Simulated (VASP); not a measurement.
# Tl4Si: single point with PBE

Crystal: Tl4Si.

```
Tl Si
1.0
     3.21991    1.85902    5.63513
    -3.21991    1.85902    5.63513
     0.00000   -3.71803    5.63513
Tl Si
4 1
Direct
  0.00000 0.00000 0.00000
  0.00000 0.00000 0.50000
  0.50000 0.00000 0.00000
  0.00000 0.50000 0.00000
  0.50000 0.50000 0.50000
```

The cell was generated, and may not be a known phase.

- Program: VASP 6.6.1
- Task: single point
- Functional: PBE
- Potentials or basis: VASP PAW PBE potentials, release 64 (Tl_d, Si)
- Cutoff: 500 eV
- k mesh: 3 × 3 × 3
- Occupations: gaussian, width 0.2 eV
- Spin: no spin polarisation

* Pressure: 0.1 GPa
* Band gap on the k mesh: zero (bands 28 and 29 overlap by 1.15 eV)

Stress tensor (GPa, compression positive):
```
 0.11  0.00  0.00
 0.00  0.11  0.00
 0.00  0.00 -0.03
```

Levels at points of the mesh, in eV from the Fermi level:
| k point | band 25 | band 26 | band 27 | band 28 | band 29 | band 30 | band 31 | band 32 |
| --- | --- | --- | --- | --- | --- | --- | --- | --- |
| (0.00, 0.00, 0.00) | -4.01 | -2.66 | -2.20 | -2.20 | -1.16 | 0.49 | 0.49 | 1.11 |

Run time: 65 s on 1 thread of Intel Xeon 8481C, with other jobs on the host, peak memory 0.34 GiB.

Caveat: the k points lie up to 0.40 Å⁻¹ apart, too coarse for converged energies and pressures of a metal; spin-orbit coupling is left out, which moves the levels of the heavy elements.
